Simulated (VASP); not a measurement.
Wanted: the native input for a VASP 6.6.1 run.

```
Task                   : single point
Functional             : PBE
Potentials or basis    : VASP PAW PBE potentials, release 64 (Ga_d, In_d, N)
Cutoff                 : 600 eV
k mesh                 : 6 × 6 × 6, shifted
Occupations            : gaussian, width 0.01 eV
Spin                   : no spin polarisation
Dipole correction      : no
Further INCAR settings : ALGO = Normal; EDIFF = 1e-06; NBANDS = 26
```

The structure of InGaN2 lies in POSCAR:

```
InGaN2
1.0
    1.6771431268      0.9682990357      5.5235297027
   -1.6771431268      0.9682990357      5.5235297027
    0.0000000000     -1.9365980714      5.5235297027
Ga In N
1 1 2
Direct
    0.9989676314     -0.0010323686     -0.0010323686
    0.4994718088      0.4994718088      0.4994718088
    0.3684123773      0.3684123773      0.3684123773
    0.8831481825      0.8831481825      0.8831481825
```

These files were run (other wordings do the same):

INCAR

```
SYSTEM = InGaN2
PREC = Accurate
ENCUT = 600
EDIFF = 1E-6
ISMEAR = 0
SIGMA = 0.01
LREAL = .False.
LASPH = .True.
NELM = 120
ALGO = Normal
ISIF = 2
LWAVE = .False.
LCHARG = .False.
GGA = PE
NBANDS = 26
GGA_COMPAT = .False.
```

KPOINTS

```
Automatic mesh
0
Gamma
  6 6 6
  0.5 0.5 0.5
```

Potentials or basis: VASP PAW PBE potentials, release 64 (Ga_d, In_d, N).

The run is started by

```console
$ cat potpaw_PBE.64/Ga_d/POTCAR potpaw_PBE.64/In_d/POTCAR potpaw_PBE.64/N/POTCAR > POTCAR
$ mpirun -np 1 vasp_std > vasp.out
```

It gave:

```yaml
Pressure: 4.9 GPa
Largest_force: 0.090 eV/Å
Band_gap_on_the_k_mesh: 0.57 eV
```

Caveat: the cell stands under pressure; semilocal functionals underestimate gaps, and a narrow one can read as zero; spin-orbit coupling is left out, which moves the levels of the heavy elements; a shifted mesh leaves out Γ, where band edges can lie.

Wall time 100 s on 1 thread of Intel(R) Xeon(R) Processor (Emerald Rapids), on a shared host, peak memory 0.35 GiB.
